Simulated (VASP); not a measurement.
# Al (Pm-3m) in VASP: a series of runs, part 2 of 2

VASP 6.6.1. Earlier steps stand in the parts before.

## 4. Electric field gradients, PBE

This run uses another cell than the first one, of 20.65 Å³/atom, 1.051 times its volume.

File INCAR:

```
SYSTEM = Al
ALGO = Normal ; EDIFF = 1E-8
ENCUT = 400 ; GGA = PE
GGA_COMPAT = .FALSE. ; ISIF = 2
ISMEAR = -1 ; LASPH = .TRUE.
LCHARG = .FALSE. ; LEFG = .TRUE.
LREAL = .FALSE. ; LWAVE = .FALSE.
NBANDS = 8 ; NELM = 120
PREC = Accurate ; SIGMA = 0.05
```

File KPOINTS:

```
k-points
0
G
  15 15 15
  0 0 0
```

File POSCAR:

```
Al
1.0
    2.7433027372      0.0000000000      0.0000000000
    0.0000000000      2.7433027372      0.0000000000
    0.0000000000      0.0000000000      2.7433027372
Al
1
Direct
    0.0000000000      0.0000000000      0.0000000000
```

Potentials or basis: VASP PAW PBE potentials, release 64 (Al).

Launch:

```console
$ cat potpaw_PBE.64/Al/POTCAR > POTCAR
$ mpirun -np 1 vasp_std > vasp.out
```

OUTCAR:

```text
SYSTEM = Al
   EDIFF = 1E-8
   ENCUT = 400
   GGA = PE
   ISIF = 2
   ISMEAR = -1
   LASPH = .TRUE.
   LREAL = .FALSE.
   NELM = 120
   PREC = Accurate

 ion  position               nearest neighbor table
   1  0.000  0.000  0.000-

  LATTYP: Found a simple cubic cell.
 ALAT       =     2.7433027372

  Lattice vectors:

 A1 = (   2.7433027372,   0.0000000000,   0.0000000000)
 A2 = (   0.0000000000,   2.7433027372,   0.0000000000)
 A3 = (   0.0000000000,   0.0000000000,   2.7433027372)

Analysis of symmetry for initial positions (statically):
=====================================================================
 Subroutine PRICEL returns:
 Original cell was already a primitive cell.

 Routine SETGRP: Setting up the symmetry group for a
 simple cubic supercell.

 Subroutine GETGRP returns: Found 48 space group operations
 (whereof 48 operations were pure point group operations)
 out of a pool of 48 trial point group operations.

The static configuration has the point symmetry O_h .

Analysis of symmetry for dynamics (positions and initial velocities):
=====================================================================
 Subroutine PRICEL returns:
 Original cell was already a primitive cell.

 Routine SETGRP: Setting up the symmetry group for a
 simple cubic supercell.

 Subroutine GETGRP returns: Found 48 space group operations
 (whereof 48 operations were pure point group operations)
 out of a pool of 48 trial point group operations.

The dynamic configuration has the point symmetry O_h .

 Subroutine INISYM returns: Found 48 space group operations
 (whereof 48 operations are pure point group operations),
[... 152 lines left out ...]
      2      13.3833      0.00000
      3      13.3833      0.00000
      4      14.3981      0.00000
      5      14.3981      0.00000
      6      14.3981      0.00000
      7      20.5340      0.00000
      8      29.0646      0.00000
[... 243 lines left out ...]
 k-point    24 :       0.3333    0.2000    0.0000
  band No.  band energies     occupation
      1      -1.0703      2.00000
      2       5.2235      1.96141
      3      10.1429      0.00000
      4      16.0356      0.00000
      5      16.8317      0.00000
      6      19.1459      0.00000
      7      22.5968      0.00000
      8      23.8772      0.00000

 [... further k-points ...]

------------------------ aborting loop because EDIFF is reached ----------------------------------------

  FORCE on cell =-STRESS in cart. coord.  units (eV):
  Direction    XX          YY          ZZ          XY          YZ          ZX
  --------------------------------------------------------------------------------------
  -------------------------------------------------------------------------------------
  Total       -0.1707177     -0.1707177     -0.1707177      0.0000000     -0.0000000      0.0000000
  in kB      -13.2485401    -13.2485401    -13.2485401      0.0000000     -0.0000000      0.0000000
  external PRESSURE =     -13.2485401 kB  Pullay stress =       0.0000000 kB

 VOLUME and BASIS-vectors are now :
 -----------------------------------------------------------------------------
  energy-cutoff  :      400.00
  volume of cell :       20.65
      direct lattice vectors                 reciprocal lattice vectors
     2.743302737  0.000000000  0.000000000     0.364524114  0.000000000  0.000000000
     0.000000000  2.743302737  0.000000000     0.000000000  0.364524114  0.000000000
     0.000000000  0.000000000  2.743302737     0.000000000  0.000000000  0.364524114

 POSITION                                       TOTAL-FORCE (eV/Angst)
 -----------------------------------------------------------------------------------
      0.00000      0.00000      0.00000         0.000000      0.000000      0.000000
 -----------------------------------------------------------------------------------
    total drift:                                0.000000      0.000000     -0.000000

  FREE ENERGIE OF THE ION-ELECTRON SYSTEM (eV)
  ---------------------------------------------------
  free  energy   TOTEN  =        -3.3771469295 eV

  energy  without entropy=       -3.3743981593  energy(sigma->0) =       -3.37577254

 Electric field gradients (V/A^2)
---------------------------------------------------------------------
 ion       V_xx      V_yy      V_zz      V_xy      V_xz      V_yz
---------------------------------------------------------------------
   1      -0.000     0.000    -0.000     0.000    -0.000    -0.000
---------------------------------------------------------------------

 Electric field gradients after diagonalization (V/A^2)
 (convention: |V_zz| > |V_xx| > |V_yy|)
----------------------------------------------------------------------
 ion       V_xx      V_yy      V_zz     asymmetry (V_yy - V_xx)/ V_zz
----------------------------------------------------------------------
   1       0.000    -0.000    -0.000       0.291
----------------------------------------------------------------------

           NMR quadrupolar parameters

 Cq : quadrupolar parameter    Cq=e*Q*V_zz/h
 eta: asymmetry parameters     (V_yy - V_xx)/ V_zz
 Q  : nuclear electric quadrupole moment in mb (millibarn)
----------------------------------------------------------------------
 ion       Cq(MHz)       eta       Q (mb)
----------------------------------------------------------------------
   1      -0.000       0.291       1.000
----------------------------------------------------------------------
```

Wall time 18 s (1 thread of AMD EPYC 7R13, shared host); peak memory 0.09 GiB.

Results:

```
Free energy : -3.3771 eV
Pressure    : -1.3 GPa
```

Caveat: without QUAD_EFG the Cq values of the log hold for a quadrupole moment of 1 mb, not for the nuclei.

## 5. Electric field gradients, PBE (volume scaled by 1.05)

File INCAR:

```
  ALGO = Normal
  EDIFF = 1E-8
  ENCUT = 400
  GGA = PE
  GGA_COMPAT = F
  ISIF = 2
  ISMEAR = -1
  LASPH = T
  LCHARG = F
  LEFG = T
  LREAL = F
  LWAVE = F
  NBANDS = 8
  NELM = 120
  PREC = Accurate
  SIGMA = 0.05
```

File KPOINTS:

```
k-points
0
Gamma
  15 15 15
```

File POSCAR:

```
Al
1.0
    2.7654271018      0.0000000000      0.0000000000
    0.0000000000      2.7654271018      0.0000000000
    0.0000000000      0.0000000000      2.7654271018
Al
1
Direct
    0.0000000000      0.0000000000      0.0000000000
```

Potentials or basis: VASP PAW PBE potentials, release 64 (Al).

Launch:

```console
$ cat potpaw_PBE.64/Al/POTCAR > POTCAR
$ mpirun -np 1 vasp_std > vasp.out
```

OUTCAR:

```text
EDIFF = 1E-8
   ENCUT = 400
   GGA = PE
   ISIF = 2
   ISMEAR = -1
   LASPH = T
   LREAL = F
   NELM = 120
   PREC = Accurate

 ion  position               nearest neighbor table
   1  0.000  0.000  0.000-

  LATTYP: Found a simple cubic cell.
 ALAT       =     2.7654271018

  Lattice vectors:

 A1 = (   2.7654271018,   0.0000000000,   0.0000000000)
 A2 = (   0.0000000000,   2.7654271018,   0.0000000000)
 A3 = (   0.0000000000,   0.0000000000,   2.7654271018)
[... 469 lines left out ...]
    total drift:                                0.000000     -0.000000     -0.000000

  FREE ENERGIE OF THE ION-ELECTRON SYSTEM (eV)
  ---------------------------------------------------
  free  energy   TOTEN  =        -3.3711103772 eV

  energy  without entropy=       -3.3683474976  energy(sigma->0) =       -3.36972894

 Electric field gradients (V/A^2)
---------------------------------------------------------------------
 ion       V_xx      V_yy      V_zz      V_xy      V_xz      V_yz
---------------------------------------------------------------------
   1       0.000     0.000    -0.000     0.000    -0.000    -0.000
---------------------------------------------------------------------

 Electric field gradients after diagonalization (V/A^2)
 (convention: |V_zz| > |V_xx| > |V_yy|)
----------------------------------------------------------------------
 ion       V_xx      V_yy      V_zz     asymmetry (V_yy - V_xx)/ V_zz
----------------------------------------------------------------------
   1       0.000     0.000    -0.000       0.031
----------------------------------------------------------------------

           NMR quadrupolar parameters

 Cq : quadrupolar parameter    Cq=e*Q*V_zz/h
 eta: asymmetry parameters     (V_yy - V_xx)/ V_zz
 Q  : nuclear electric quadrupole moment in mb (millibarn)
----------------------------------------------------------------------
 ion       Cq(MHz)       eta       Q (mb)
----------------------------------------------------------------------
   1      -0.000       0.031       1.000
----------------------------------------------------------------------
```

OSZICAR:

```text
N       E                     dE             d eps       ncg     rms          rms(c)
DAV:   1    -0.237227615151E+01   -0.23723E+01   -0.65659E+02  1984   0.149E+02
DAV:   2    -0.337114863577E+01   -0.99887E+00   -0.92069E+00  2624   0.145E+01
DAV:   3    -0.337762265806E+01   -0.64740E-02   -0.64718E-02  2440   0.124E+00
DAV:   4    -0.337765221300E+01   -0.29555E-04   -0.29555E-04  2816   0.743E-02
DAV:   5    -0.337765237184E+01   -0.15884E-06   -0.15930E-06  2440   0.350E-03    0.947E-01
DAV:   6    -0.337376116127E+01    0.38912E-02   -0.22912E-03  2336   0.183E-01    0.555E-01
DAV:   7    -0.337110020988E+01    0.26610E-02   -0.58766E-03  2288   0.286E-01    0.922E-02
DAV:   8    -0.337111106001E+01   -0.10850E-04   -0.47265E-05  2776   0.426E-02    0.476E-03
DAV:   9    -0.337111094805E+01    0.11196E-06   -0.64646E-07  2464   0.338E-03    0.108E-03
DAV:  10    -0.337111034429E+01    0.60375E-06   -0.27748E-08  2720   0.910E-04    0.574E-04
DAV:  11    -0.337111033287E+01    0.11420E-07   -0.20721E-10  1848   0.816E-05    0.220E-04
DAV:  12    -0.337111037406E+01   -0.41188E-07   -0.95687E-11  1360   0.513E-05    0.252E-05
DAV:  13    -0.337111037722E+01   -0.31571E-08   -0.32471E-12  1240   0.112E-05
   1 F= -.33711104E+01 E0= -.33697289E+01  d E =-.276288E-02
```

Run time: 13 s. Hardware: 1 thread of AMD EPYC 7R13, shared host; peak memory 0.09 GiB.

What came out:

| Item | Value |
| --- | --- |
| Free energy | -3.3711 eV |
| Pressure | -2.5 GPa |

Caveat: the cell differs from its parent crystal (volume scaled by 1.05); without QUAD_EFG the Cq values of the log hold for a quadrupole moment of 1 mb, not for the nuclei.

## 6. Electric field gradients, PBE (volume scaled by 1.05)

File INCAR:

```
SYSTEM = Al
  ALGO = Normal
  EDIFF = 1E-8
  ENCUT = 400
  GGA = PE
  GGA_COMPAT = .False.
  ISIF = 2
  ISMEAR = -1
  LASPH = .True.
  LCHARG = .False.
  LEFG = .True.
  LREAL = .False.
  LWAVE = .False.
  NBANDS = 8
  NELM = 120
  PREC = Accurate
  SIGMA = 0.05
```

File KPOINTS:

```
k-points
0
Gamma
  15 15 15
  0 0 0
```

POSCAR is that of step 5.

Potentials or basis: VASP PAW PBE potentials, release 64 (Al).

Launch:

```console
$ cat potpaw_PBE.64/Al/POTCAR > POTCAR
$ mpirun -np 1 vasp_std > vasp.out
```

OUTCAR:

```text
SYSTEM = Al
   EDIFF = 1E-8
   ENCUT = 400
   GGA = PE
   ISIF = 2
   ISMEAR = -1
   LASPH = .True.
   LREAL = .False.
   NELM = 120
   PREC = Accurate

 ion  position               nearest neighbor table
   1  0.000  0.000  0.000-

  LATTYP: Found a simple cubic cell.
 ALAT       =     2.7654271018

  Lattice vectors:

 A1 = (   2.7654271018,   0.0000000000,   0.0000000000)
 A2 = (   0.0000000000,   2.7654271018,   0.0000000000)
 A3 = (   0.0000000000,   0.0000000000,   2.7654271018)

Analysis of symmetry for initial positions (statically):
=====================================================================
 Subroutine PRICEL returns:
 Original cell was already a primitive cell.

 Routine SETGRP: Setting up the symmetry group for a
 simple cubic supercell.

 Subroutine GETGRP returns: Found 48 space group operations
 (whereof 48 operations were pure point group operations)
 out of a pool of 48 trial point group operations.

The static configuration has the point symmetry O_h .

Analysis of symmetry for dynamics (positions and initial velocities):
=====================================================================
 Subroutine PRICEL returns:
 Original cell was already a primitive cell.

 Routine SETGRP: Setting up the symmetry group for a
 simple cubic supercell.

 Subroutine GETGRP returns: Found 48 space group operations
 (whereof 48 operations were pure point group operations)
 out of a pool of 48 trial point group operations.

The dynamic configuration has the point symmetry O_h .

 Subroutine INISYM returns: Found 48 space group operations
 (whereof 48 operations are pure point group operations),
[... 152 lines left out ...]
      2      13.1225      0.00000
      3      13.1225      0.00000
      4      14.0206      0.00000
      5      14.0206      0.00000
      6      14.0206      0.00000
      7      20.0409      0.00000
      8      28.5300      0.00000
[... 243 lines left out ...]
 k-point    24 :       0.3333    0.2000    0.0000
  band No.  band energies     occupation
      1      -1.1877      2.00000
      2       5.0271      1.95738
      3       9.8636      0.00000
      4      15.7126      0.00000
      5      16.4128      0.00000
      6      18.7244      0.00000
      7      22.1535      0.00000
      8      23.4110      0.00000

 [... further k-points ...]

------------------------ aborting loop because EDIFF is reached ----------------------------------------

  FORCE on cell =-STRESS in cart. coord.  units (eV):
  Direction    XX          YY          ZZ          XY          YZ          ZX
  --------------------------------------------------------------------------------------
  -------------------------------------------------------------------------------------
  Total       -0.3309753     -0.3309753     -0.3309753     -0.0000000     -0.0000000      0.0000000
  in kB      -25.0737634    -25.0737634    -25.0737634     -0.0000000     -0.0000000      0.0000000
  external PRESSURE =     -25.0737634 kB  Pullay stress =       0.0000000 kB

 VOLUME and BASIS-vectors are now :
 -----------------------------------------------------------------------------
  energy-cutoff  :      400.00
  volume of cell :       21.15
      direct lattice vectors                 reciprocal lattice vectors
     2.765427102  0.000000000  0.000000000     0.361607796  0.000000000  0.000000000
     0.000000000  2.765427102  0.000000000     0.000000000  0.361607796  0.000000000
     0.000000000  0.000000000  2.765427102     0.000000000  0.000000000  0.361607796

 POSITION                                       TOTAL-FORCE (eV/Angst)
 -----------------------------------------------------------------------------------
      0.00000      0.00000      0.00000         0.000000      0.000000      0.000000
 -----------------------------------------------------------------------------------
    total drift:                                0.000000     -0.000000     -0.000000

  FREE ENERGIE OF THE ION-ELECTRON SYSTEM (eV)
  ---------------------------------------------------
  free  energy   TOTEN  =        -3.3711103772 eV

  energy  without entropy=       -3.3683474976  energy(sigma->0) =       -3.36972894

 Electric field gradients (V/A^2)
---------------------------------------------------------------------
 ion       V_xx      V_yy      V_zz      V_xy      V_xz      V_yz
---------------------------------------------------------------------
   1       0.000     0.000    -0.000     0.000    -0.000    -0.000
---------------------------------------------------------------------

 Electric field gradients after diagonalization (V/A^2)
 (convention: |V_zz| > |V_xx| > |V_yy|)
----------------------------------------------------------------------
 ion       V_xx      V_yy      V_zz     asymmetry (V_yy - V_xx)/ V_zz
----------------------------------------------------------------------
   1       0.000     0.000    -0.000       0.031
----------------------------------------------------------------------

           NMR quadrupolar parameters

 Cq : quadrupolar parameter    Cq=e*Q*V_zz/h
 eta: asymmetry parameters     (V_yy - V_xx)/ V_zz
 Q  : nuclear electric quadrupole moment in mb (millibarn)
----------------------------------------------------------------------
 ion       Cq(MHz)       eta       Q (mb)
----------------------------------------------------------------------
   1      -0.000       0.031       1.000
----------------------------------------------------------------------
```

OSZICAR:

```text
N       E                     dE             d eps       ncg     rms          rms(c)
DAV:   1    -0.237227615151E+01   -0.23723E+01   -0.65659E+02  1984   0.149E+02
DAV:   2    -0.337114863577E+01   -0.99887E+00   -0.92069E+00  2624   0.145E+01
DAV:   3    -0.337762265806E+01   -0.64740E-02   -0.64718E-02  2440   0.124E+00
DAV:   4    -0.337765221300E+01   -0.29555E-04   -0.29555E-04  2816   0.743E-02
DAV:   5    -0.337765237184E+01   -0.15884E-06   -0.15930E-06  2440   0.350E-03    0.947E-01
DAV:   6    -0.337376116127E+01    0.38912E-02   -0.22912E-03  2336   0.183E-01    0.555E-01
DAV:   7    -0.337110020988E+01    0.26610E-02   -0.58766E-03  2288   0.286E-01    0.922E-02
DAV:   8    -0.337111106001E+01   -0.10850E-04   -0.47265E-05  2776   0.426E-02    0.476E-03
DAV:   9    -0.337111094805E+01    0.11196E-06   -0.64646E-07  2464   0.338E-03    0.108E-03
DAV:  10    -0.337111034429E+01    0.60375E-06   -0.27748E-08  2720   0.910E-04    0.574E-04
DAV:  11    -0.337111033287E+01    0.11420E-07   -0.20721E-10  1848   0.816E-05    0.220E-04
DAV:  12    -0.337111037406E+01   -0.41188E-07   -0.95687E-11  1360   0.513E-05    0.252E-05
DAV:  13    -0.337111037722E+01   -0.31571E-08   -0.32471E-12  1240   0.112E-05
   1 F= -.33711104E+01 E0= -.33697289E+01  d E =-.276288E-02
```

Run time: 15 s. Hardware: 1 thread of AMD EPYC 7R13, shared host; peak memory 0.09 GiB.

Results:

| Property | Result |
| --- | --- |
| Free energy | -3.3711 eV |
| Pressure | -2.5 GPa |

Levels at points of the mesh, in eV from the Fermi level:
```csv
k point,band 1,band 2,band 3,band 4
"(0.00, 0.00, 0.00)",-9.25,7.90,7.90,8.80
```

Caveat: the cell differs from its parent crystal (volume scaled by 1.05); without QUAD_EFG the Cq values of the log hold for a quadrupole moment of 1 mb, not for the nuclei.

## 7. Summary

| cell | gap on the mesh (eV) | pressure (GPa) |
| --- | --- | --- |
| a = 2.698 Å, 1 atom | none | 1.6 |
| a = 2.743 Å, 1 atom | none | -1.3 |
| a = 2.765 Å, 1 atom | none | -2.5 |

Alike in all rows: task electric field gradients; level PBE; potentials or basis VASP PAW PBE potentials, release 64 (Al); no spin polarisation; k mesh 15 × 15 × 15; cutoff (eV) 400; smearing fermi-dirac 0.05 eV.

Absolute energies hang on the potentials; compare differences alone.
